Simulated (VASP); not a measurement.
# Al47N48 (a cell with a defect) in VASP: single point with PBEsol

Aim: the single point of Al47N48 (a cell with a defect) with PBEsol.

All numbers are computed with VASP 6.6.1; they aren't measurements. Logs are shortened: lines on timing, memory, paths and dates and some standing lists are left out, and cuts for length are marked.

### Step 1. The cell of the first run

The cell holds a defect, 95 atoms: a = 9.341 Å, b = 10.787 Å, c = 9.967 Å, α = 90.00°, β = 90.00°, γ = 90.00°.

### Step 2. Single point, PBEsol, collinear spin

INCAR reads:

```
SYSTEM = Al47N48
  ALGO = Normal
  EDIFF = 1E-6
  ENCUT = 520
  GGA = PS
  GGA_COMPAT = .False.
  ISIF = 2
  ISMEAR = -1
  ISPIN = 2
  ISYM = -1
  KPAR = 1
  LASPH = .True.
  LCHARG = .True.
  LELF = .True.
  LORBIT = 11
  LREAL = Auto
  LVHAR = .True.
  LWAVE = .False.
  MAGMOM = 0 0 0 0 0 0 0 0 0 0 0 0 0 0 0 0 0 0 0 0 0 0 0 0 0 0 0 0 0 0 0 0 0 0 0 0 0 0 0 0 0 0 0 0 0 0 0 0 0 0 0 0 0 0 0 0 0 0 0.25 0 0 0 0 0 0 0 0 0 0 0 0 0 0 0 0 0 0 0.25 0 0 0 0 0 0 0 0.25 0 0.25 0 0 0 0 0 0 0
  NBANDS = 248
  NELM = 200
  PREC = Accurate
  SIGMA = 0.05
```

KPOINTS reads:

```
explicit points
1
Reciprocal
  0.25000000   0.25000000   0.25000000 1
```

POSCAR reads:

```
Al47N48
1.0
    9.3414480000      0.0000000000      0.0000000000
    0.0000000000     10.7865750000      0.0000000000
    0.0000000000      0.0000000000      9.9670570000
Al N
47 48
Direct
    0.1668960000      0.0837260000      0.2487980000
    0.1659040000      0.0829940000      0.7489850000
    0.9998120000      0.3338420000      0.2487870000
    0.9998200000      0.3332310000      0.7490000000
    0.4998820000      0.0830460000      0.2484260000
    0.4998400000      0.0827890000      0.7493210000
    0.3343450000      0.3338370000      0.2465640000
    0.3309520000      0.3320470000      0.7470600000
    0.1665420000      0.5833580000      0.2483690000
    0.1661450000      0.5835860000      0.7496600000
    0.9998650000      0.8336820000      0.2486910000
    0.9998500000      0.8332100000      0.7492790000
    0.8328500000      0.0837330000      0.2489570000
    0.8337800000      0.0830230000      0.7489200000
    0.6655360000      0.3337990000      0.2468310000
    0.6686820000      0.3320280000      0.7471870000
    0.4998540000      0.5820550000      0.2465120000
    0.4998250000      0.5857570000      0.7473130000
    0.3331330000      0.8327850000      0.2487490000
    0.3328920000      0.8339460000      0.7490850000
    0.8331430000      0.5833630000      0.2483570000
    0.8334870000      0.5836110000      0.7496600000
    0.6665880000      0.8328310000      0.2488110000
    0.6668000000      0.8339520000      0.7490690000
    0.9997950000      0.1673370000      0.4985080000
    0.9998690000      0.1667300000      0.9992450000
    0.3344960000      0.1642250000      0.5002870000
    0.3331630000      0.1660590000      0.9981590000
    0.1655430000      0.4191340000      0.5006120000
    0.1661500000      0.4168630000      0.9982640000
    0.9997810000      0.6674430000      0.4988770000
    0.9998690000      0.6668710000      0.9993490000
    0.6651690000      0.1644240000      0.5002610000
    0.6666550000      0.1660410000      0.9982650000
    0.5000040000      0.4166420000      0.9948180000
    0.3301790000      0.6666130000      0.5006200000
    0.3327100000      0.6670600000      0.9983000000
    0.1658870000      0.9165680000      0.4991780000
    0.1664290000      0.9167490000      0.9991380000
    0.8335310000      0.4191030000      0.5005920000
    0.8336650000      0.4168480000      0.9983780000
    0.6693230000      0.6667890000      0.5005150000
    0.6670560000      0.6670680000      0.9983080000
    0.4998790000      0.9153010000      0.4986410000
    0.4998990000      0.9164450000      0.9992210000
    0.8337250000      0.9166870000      0.4990750000
    0.8333320000      0.9167630000      0.9991640000
    0.9998640000      0.1669420000      0.1902020000
    0.9998730000      0.1668670000      0.6895040000
    0.3335800000      0.1662160000      0.1885980000
    0.3330270000      0.1653680000      0.6902760000
    0.1663710000      0.4171000000      0.1886450000
    0.1656380000      0.4173140000      0.6903670000
    0.9998610000      0.6670070000      0.1900130000
    0.9998250000      0.6668580000      0.6897800000
    0.6662060000      0.1661140000      0.1886220000
    0.6666510000      0.1653810000      0.6903060000
    0.4999450000      0.4165720000      0.1871140000
    0.4998040000      0.4167520000      0.7096590000
    0.3326880000      0.6665790000      0.1886220000
    0.3320770000      0.6673880000      0.6904620000
    0.1666180000      0.9168190000      0.1899250000
    0.1661160000      0.9166100000      0.6899070000
    0.8335240000      0.4171990000      0.1886460000
    0.8340130000      0.4173080000      0.6904330000
    0.6670400000      0.6666260000      0.1886640000
    0.6675780000      0.6673970000      0.6904200000
    0.4998680000      0.9161070000      0.1900500000
    0.4998440000      0.9162950000      0.6896310000
    0.8331410000      0.9168380000      0.1899620000
    0.8335900000      0.9166180000      0.6898710000
    0.1662010000      0.0826250000      0.4397810000
    0.1660870000      0.0831380000      0.9397300000
    0.9996510000      0.3341590000      0.4398230000
    0.9999340000      0.3331100000      0.9395420000
    0.4998240000      0.0817450000      0.4395840000
    0.4998900000      0.0828080000      0.9396850000
    0.3159530000      0.3246080000      0.4339040000
    0.3321900000      0.3327120000      0.9394620000
    0.1654570000      0.5840490000      0.4395510000
    0.1661320000      0.5835680000      0.9398540000
    0.9998300000      0.8335580000      0.4397010000
    0.9998550000      0.8333210000      0.9400530000
    0.8336690000      0.0827410000      0.4398850000
    0.8336490000      0.0831250000      0.9396810000
    0.6834040000      0.3246760000      0.4340340000
    0.6677670000      0.3326170000      0.9394890000
    0.4997670000      0.6006650000      0.4338910000
    0.4998940000      0.5845890000      0.9395840000
    0.3322520000      0.8334800000      0.4398240000
    0.3330150000      0.8337510000      0.9397630000
    0.8340270000      0.5841130000      0.4395490000
    0.8335810000      0.5835520000      0.9398570000
    0.6674810000      0.8336350000      0.4398600000
    0.6667420000      0.8337540000      0.9397510000
```

Potentials or basis: VASP PAW PBE potentials, release 64 (Al, N).

Command:

```console
$ cat potpaw_PBE.64/Al/POTCAR potpaw_PBE.64/N/POTCAR > POTCAR
$ mpirun -np 4 vasp_std > vasp.out
```

OUTCAR:

```text
SYSTEM = Al47N48
   EDIFF = 1E-6
   ENCUT = 520
   GGA = PS
   ISIF = 2
   ISMEAR = -1
   ISPIN = 2
   ISYM = -1
   LASPH = .True.
   LORBIT = 11
   LREAL = Auto
   NELM = 200
   PREC = Accurate

 ion  position               nearest neighbor table
   1  0.167  0.084  0.249-  50 1.89  48 1.89  62 1.89  72 1.90  26 3.07  39 3.07  28 3.07  25 3.07
                            38 3.08  27 3.08   5 3.11  11 3.12   3 3.12   7 3.12  13 3.12  19 3.12
   2  0.166  0.083  0.749-  63 1.89  51 1.89  49 1.89  73 1.90  27 3.06  28 3.07  38 3.07  39 3.07
                            26 3.07  25 3.08   8 3.10  14 3.10  20 3.11  12 3.11   4 3.11   6 3.12
   3  1.000  0.334  0.249-  64 1.89  48 1.89  52 1.89  74 1.90  25 3.07  26 3.07  41 3.07  30 3.07
                            29 3.09  40 3.09  21 3.11   9 3.11  13 3.12   1 3.12  15 3.12   7 3.13
   4  1.000  0.333  0.749-  65 1.89  53 1.89  49 1.89  75 1.90  29 3.06  30 3.07  41 3.07  40 3.07
                            25 3.07  26 3.07   8 3.09  16 3.09  14 3.11   2 3.11  10 3.12  22 3.12
   5  0.500  0.083  0.248-  56 1.89  50 1.89  68 1.89  76 1.91  45 3.07  34 3.07  28 3.07  33 3.07
                            27 3.07  44 3.08  13 3.11   1 3.11  23 3.12   7 3.12  15 3.12  19 3.12
   6  0.500  0.083  0.749-  57 1.89  51 1.89  69 1.89  77 1.90  27 3.05  33 3.05  28 3.06  34 3.06
                            45 3.07  44 3.08  20 3.10  24 3.10  16 3.12   8 3.12   2 3.12  14 3.12
   7  0.334  0.334  0.247-  78 1.88  58 1.88  52 1.90  50 1.90  30 3.07  28 3.07  35 3.08  17 3.09
                            15 3.09   9 3.11   5 3.12   1 3.12  27 3.12  29 3.12   3 3.13
   8  0.331  0.332  0.747-  59 1.86  53 1.88  51 1.88  79 1.92  29 3.05  27 3.05  35 3.07  28 3.08
                            30 3.08   4 3.09   2 3.10   6 3.12  10 3.12  16 3.15  18 3.16
   9  0.167  0.583  0.248-  60 1.89  52 1.89  54 1.89  80 1.91  32 3.07  37 3.07  30 3.07  29 3.08
[... 111 lines left out ...]
  82  1.000  0.834  0.440-  31 1.89  38 1.89  46 1.89  11 1.90
  83  1.000  0.833  0.940-  32 1.89  47 1.89  39 1.89  12 1.90
  84  0.834  0.083  0.440-  46 1.89  25 1.89  33 1.90  13 1.90
  85  0.834  0.083  0.940-  47 1.89  34 1.89  26 1.89  14 1.90
  86  0.683  0.325  0.434-  40 1.86  33 1.86  15 1.88
  87  0.668  0.333  0.939-  41 1.89  34 1.89  35 1.89  16 1.92
  88  0.500  0.601  0.434-  36 1.86  42 1.86  17 1.88
  89  0.500  0.585  0.940-  43 1.89  37 1.89  35 1.89  18 1.92
  90  0.332  0.833  0.440-  38 1.89  44 1.89  36 1.90  19 1.90
  91  0.333  0.834  0.940-  37 1.89  39 1.89  45 1.89  20 1.90
  92  0.834  0.584  0.440-  42 1.88  40 1.88  31 1.89  21 1.91
  93  0.834  0.584  0.940-  43 1.89  32 1.89  41 1.89  22 1.90
  94  0.667  0.834  0.440-  46 1.89  44 1.89  42 1.90  23 1.90
  95  0.667  0.834  0.940-  43 1.89  47 1.89  45 1.89  24 1.90

IMPORTANT INFORMATION: All symmetrisations will be switched off!
NOSYMM: (Re-)initialisation of all symmetry stuff for point group C_1.

----------------------------------------------------------------------------------------

                                     Primitive cell

  volume of cell :    1004.3029

  direct lattice vectors                    reciprocal lattice vectors
     9.341448000  0.000000000  0.000000000     0.107049785  0.000000000  0.000000000
     0.000000000 10.786575000  0.000000000     0.000000000  0.092707834  0.000000000
     0.000000000  0.000000000  9.967057000     0.000000000  0.000000000  0.100330519

  length of vectors
     9.341448000 10.786575000  9.967057000     0.107049785  0.092707834  0.100330519

  position of ions in fractional coordinates (direct lattice)
     0.166896000  0.083726000  0.248798000
     0.165904000  0.082994000  0.748985000
     0.999812000  0.333842000  0.248787000
     0.999820000  0.333231000  0.749000000
     0.499882000  0.083046000  0.248426000
     0.499840000  0.082789000  0.749321000
[... 87 lines left out ...]
     0.667481000  0.833635000  0.439860000
     0.666742000  0.833754000  0.939751000

  ion indices of the primitive-cell ions
   primitive index   ion index
[... 155 lines left out ...]
   LRPA    =     F    only Hartree local field effects (RPA)
 spin polarized calculation
  energy-cutoff  :      520.00
  volume of cell :     1004.30
 maximum number of plane-waves:     27045
 NGX is ok and might be reduce to    70

 number of electron     380.9999984 magnetization       2.9996602

 Free energy of the ion-electron system (eV)
  ---------------------------------------------------
  ext. energy  EPLUGINS =         0.00000000
  ---------------------------------------------------
  free energy    TOTEN  =      -737.82196024 eV

  energy without entropy =     -737.82144360  energy(sigma->0) =     -737.82170192

 E-fermi :   6.1560     XC(G=0): -11.0261

 val. band max:        5.7597700276   @ k =   0.2500   0.2500   0.2500
 cond. band min:       6.5335750788   @ k =   0.2500   0.2500   0.2500
 fundamental gap:      0.7738050512
 Fermi energy:         6.1559571087

 spin component 1

 k-point     1 :       0.2500    0.2500    0.2500
  band No.  band energies     occupation
      1      -9.1552      1.00000
      2      -8.7838      1.00000
      3      -8.7098      1.00000
      4      -8.6402      1.00000
      5      -8.3617      1.00000
      6      -8.3127      1.00000
[... 194 lines left out ...]
    201      11.5076      0.00000
    202      11.6968      0.00000
 Fermi energy:         6.1559571087

 spin component 2

 k-point     1 :       0.2500    0.2500    0.2500
  band No.  band energies     occupation
      1      -9.1219      1.00000
      2      -8.7489      1.00000
      3      -8.6727      1.00000
      4      -8.5971      1.00000
      5      -8.3223      1.00000
      6      -8.2723      1.00000
[... 194 lines left out ...]
    201      11.5186      0.00000
    202      11.7190      0.00000
 [bands above 202 left out]

------------------------ aborting loop because EDIFF is reached ----------------------------------------

  FORCE on cell =-STRESS in cart. coord.  units (eV):
  Direction    XX          YY          ZZ          XY          YZ          ZX
  --------------------------------------------------------------------------------------
  -------------------------------------------------------------------------------------
  Total        3.9815141      4.5453209      4.2751224      0.2678883     -0.0915648     -0.0573808
  in kB        6.3517608      7.2512090      6.8201578      0.4273657     -0.1460745     -0.0915404
  external PRESSURE =       6.8077092 kB  Pullay stress =       0.0000000 kB

 VOLUME and BASIS-vectors are now :
 -----------------------------------------------------------------------------
  energy-cutoff  :      520.00
  volume of cell :     1004.30
      direct lattice vectors                 reciprocal lattice vectors
     9.341448000  0.000000000  0.000000000     0.107049785  0.000000000  0.000000000
     0.000000000 10.786575000  0.000000000     0.000000000  0.092707834  0.000000000
     0.000000000  0.000000000  9.967057000     0.000000000  0.000000000  0.100330519

 POSITION                                       TOTAL-FORCE (eV/Angst)
 -----------------------------------------------------------------------------------
      1.55905      0.90312      2.47978         0.005722      0.002334     -0.001044
      1.54978      0.89522      7.46518         0.000350      0.006375     -0.000010
      9.33969      3.60101      2.47967         0.001678      0.003198     -0.007822
      9.33977      3.59442      7.46533        -0.002891      0.002233      0.004611
      4.66962      0.89578      2.47608         0.001636      0.007037      0.001840
      4.66923      0.89301      7.46853         0.005346      0.001566      0.004986
[... 87 lines left out ...]
      6.23524      8.99207      4.38411        -0.003548      0.006385     -0.002954
      6.22834      8.99335      9.36655        -0.002478     -0.000618      0.002020
 -----------------------------------------------------------------------------------
    total drift:                               -0.001537     -0.017621     -0.006182

  FREE ENERGIE OF THE ION-ELECTRON SYSTEM (eV)
  ---------------------------------------------------
  free  energy   TOTEN  =      -737.8219602383 eV

  energy  without entropy=     -737.8214436004  energy(sigma->0) =     -737.82170192

 total charge

# of ion       s       p       d       tot
------------------------------------------
    1        0.369   0.441   0.000   0.809
    2        0.369   0.443   0.000   0.813
    3        0.368   0.440   0.000   0.808
    4        0.370   0.445   0.000   0.814
    5        0.369   0.441   0.000   0.810
    6        0.369   0.444   0.000   0.813
[... 87 lines left out ...]
   94        1.219   2.622   0.000   3.841
   95        1.217   2.628   0.000   3.845
--------------------------------------------------
tot         75.949 146.368   0.000 222.317

 magnetization (x)

# of ion       s       p       d       tot
------------------------------------------
    1       -0.000  -0.000   0.000  -0.000
    2       -0.000  -0.000   0.000  -0.000
    3       -0.000  -0.000   0.000  -0.000
    4       -0.000  -0.000   0.000  -0.000
    5       -0.000  -0.000   0.000  -0.000
    6       -0.000   0.000   0.000   0.000
[... 87 lines left out ...]
   94        0.001   0.026   0.000   0.027
   95        0.000   0.001   0.000   0.001
--------------------------------------------------
tot          0.053   1.957   0.000   2.010
```

Run time: 5.8 min. Hardware: 4 MPI ranks of Intel Xeon Platinum 8259CL at 2.50GHz (Skylake/Cascade Lake), shared host; peak memory 0.5 GiB.

Results:

| Property | Result |
| --- | --- |
| Free energy | -737.8220 eV |
| Pressure | 0.7 GPa |
| Largest force | 0.015 eV/Å |
| Band gap on the k mesh | 0.77 eV |
| Net moment | 3.00 μB per cell |
| Site moments | Al -0.00, +0.00 (each value once); N -0.00, +0.00, +0.01, +0.39, +0.03, +0.06, +0.42, +0.41 (each value once) μB |
| Valence electrons inside the program's atomic spheres | Al 0.81, 0.82, 0.80 (each value once); N 3.84, 3.85, 3.74, 3.83, 3.73 (each value once) |

Forces on the atoms (eV/Å):
```
Al   0.006  0.002 -0.001
Al   0.000  0.006  0.000
Al   0.002  0.003 -0.008
Al  -0.003  0.002  0.005
Al   0.002  0.007  0.002
Al   0.005  0.002  0.005
Al   0.008  0.009  0.004
Al   0.002  0.008 -0.005
Al   0.001 -0.001  0.002
Al   0.005  0.010 -0.004
Al   0.001 -0.001  0.004
Al  -0.005  0.002 -0.001
Al  -0.008  0.005 -0.004
Al  -0.004  0.000  0.003
Al  -0.009  0.005  0.002
Al   0.002  0.005 -0.007
Al   0.003 -0.003  0.009
Al   0.002 -0.004 -0.010
Al  -0.003 -0.001  0.004
Al  -0.005 -0.006 -0.002
Al  -0.003  0.001  0.005
Al  -0.007  0.004 -0.007
Al   0.004 -0.001  0.003
Al   0.010 -0.004 -0.003
Al  -0.002 -0.002  0.000
Al   0.000  0.003 -0.001
Al   0.002 -0.012  0.001
Al  -0.006  0.000 -0.001
Al   0.005  0.010 -0.004
Al   0.000 -0.008  0.001
Al  -0.002 -0.005  0.002
Al   0.000 -0.001  0.002
Al   0.002 -0.009  0.003
Al   0.007  0.001 -0.004
Al   0.001 -0.002  0.014
Al   0.002  0.001 -0.005
Al   0.001 -0.010 -0.008
Al  -0.002 -0.010 -0.002
Al   0.001 -0.001  0.004
Al  -0.009  0.010 -0.003
Al  -0.004 -0.007 -0.006
Al   0.004 -0.001  0.000
Al  -0.002 -0.007 -0.004
Al   0.000 -0.012  0.003
Al   0.000 -0.005  0.001
Al   0.004 -0.008  0.005
Al  -0.003  0.001  0.002
N    0.001  0.001  0.001
N    0.002  0.001  0.005
N    0.000  0.001  0.002
N   -0.002 -0.002  0.002
N   -0.001 -0.004  0.000
N    0.000  0.000  0.002
N    0.002 -0.002 -0.005
N    0.001  0.000  0.006
N   -0.001  0.001  0.002
N   -0.001 -0.003  0.001
N   -0.001 -0.001  0.008
N   -0.003 -0.004 -0.008
N   -0.003  0.000  0.001
N   -0.006  0.002  0.003
N    0.003 -0.002 -0.003
N    0.001  0.002  0.004
N   -0.001 -0.003  0.000
N    0.002  0.000  0.000
N    0.002  0.000 -0.003
N    0.002  0.002  0.004
N   -0.002  0.004 -0.003
N   -0.003  0.002  0.002
N   -0.001 -0.002  0.000
N    0.000  0.002  0.002
N    0.003  0.004  0.004
N    0.002  0.002 -0.003
N    0.002  0.000  0.000
N    0.000  0.000 -0.002
N    0.001  0.002  0.002
N   -0.003  0.001  0.001
N    0.008 -0.001 -0.003
N   -0.007 -0.005 -0.006
N    0.003 -0.004  0.001
N    0.006  0.002  0.000
N    0.001  0.002 -0.001
N    0.002  0.000  0.002
N    0.001  0.005  0.001
N    0.001  0.002 -0.001
N   -0.004  0.003 -0.005
N    0.002 -0.003 -0.004
N   -0.004  0.005 -0.009
N   -0.003  0.005  0.002
N    0.003  0.004 -0.001
N    0.000 -0.001 -0.001
N    0.001 -0.001  0.000
N   -0.003  0.001  0.002
N   -0.004  0.006 -0.003
N   -0.002 -0.001  0.002
```

Caveat: the PAW data sets were made with another functional, which shifts forces and pressure a little.
